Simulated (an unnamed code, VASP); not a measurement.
# SnTe3 in VASP and in the unnamed code

```
Sn Te
1.0
     4.50972    0.00000    0.00000
     0.00000    4.50972    0.00000
     0.00000    0.00000    6.52863
Sn Te
1 3
Direct
  0.00000 0.00000 0.00000
  0.50000 0.50000 0.00000
  0.50000 0.50000 0.50000
  0.00000 0.00000 0.50000
```

Alike in both runs: task relaxation of cell and atoms; functional PBE; k mesh 8 × 8 × 6; occupations gaussian, width 0.1 eV; no spin polarisation.

```csv
,VASP,unnamed code
version,VASP 6.6.1,unnamed code
potentials or method,"VASP PAW PBE potentials, release 64 (Sn_d, Te)","scalar-relativistic, plane waves, PAW"
plane-wave cutoff (eV),600,420
valence electrons in the cell,32,62
```

|  | VASP | unnamed code | unnamed code less VASP |
| --- | --- | --- | --- |
| gap on the k mesh at the Fermi level, each at its own relaxed structure (eV) | none | none | - |
| relaxed volume (Å³/atom) | 32.87 | 32.90 | +0.027 |
| relaxed length of the cell vector where the two differ most in proportion (Å) | 6.521 | 6.524 | +0.0031 |

A gap of «none» marks a metal or a gap that the smearing closes. VASP's potentials hold 32 valence electrons a cell and the unnamed code's 62, so a difference there can come from the potentials and not from the codes.

Neither program's run includes spin-orbit coupling.

How long it took:

|  | VASP | unnamed code |
| --- | --- | --- |
| wall time | not given | 41 s |
| run on | 1 core | 1 thread |
| processor | AMD EPYC 9R45 (Zen 5) | Intel Xeon 6975P-C (Granite Rapids) |
| launch command | `mpirun -np 1 vasp_std > vasp.out` | `dft run input.yaml --threads 1 --pin off --max-ram 2560MiB --backend cpu --events-out ev --progress --plain --runs-dir out` |

Each run was timed once on a host shared with other jobs, which can slow it. The unnamed code's time covers its whole relaxation, of 4 steps. The unnamed code was a development build. These times show the scale of the cost.
